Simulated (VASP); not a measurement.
# Bi: electric field gradients with PBE

The system is Bi.

```
Bi
1.0
     0.00000    2.55588    2.55588
     2.55588    0.00000    2.55588
     2.55588    2.55588    0.00000
Bi
1
Direct
  0.00000 0.00000 0.00000
```

This isn't the form of Bi at room conditions, which is rhombohedral.

| Item | Value |
| --- | --- |
| Program | VASP 6.6.1 |
| Task | electric field gradients |
| Functional | PBE |
| Potentials or basis | VASP PAW PBE potentials, release 64 (Bi_d) |
| Cutoff | 400 eV |
| k mesh | 16 × 16 × 16 |
| Occupations | fermi-dirac, width 0.05 eV |
| Spin | no spin polarisation |
| Dipole correction | no |
| Further INCAR settings | ALGO = Normal; EDIFF = 1e-08; NBANDS = 14 |

```json
{
  "Pressure": "-2.4 GPa",
  "Band gap on the k mesh": "zero (an odd number of electrons rules out a gap without spin polarisation)",
  "Largest electric field gradient by atom": "zero within the noise of the run"
}
```

Levels at points of the mesh, in eV from the Fermi level:
| k point | band 4 | band 5 | band 6 | band 7 | band 8 | band 9 | band 10 | band 11 |
| --- | --- | --- | --- | --- | --- | --- | --- | --- |
| (0.00, 0.00, 0.00) | -23.05 | -23.05 | -13.18 | 4.45 | 4.45 | 4.45 | 8.01 | 9.06 |
| (0.50, 0.00, 0.00) | -22.99 | -22.99 | -10.68 | -4.92 | 3.03 | 3.03 | 6.89 | 8.58 |
| (0.50, 0.50, 0.00) | -22.97 | -22.97 | -9.73 | -4.18 | 0.31 | 0.31 | 3.96 | 5.15 |

Wall time 42 s on 1 thread of AMD EPYC 7R43 64-Core Processor (Zen 3), on a shared host, peak memory 0.13 GiB.

Caveat: spin-orbit coupling is left out, which moves the levels of the heavy elements.
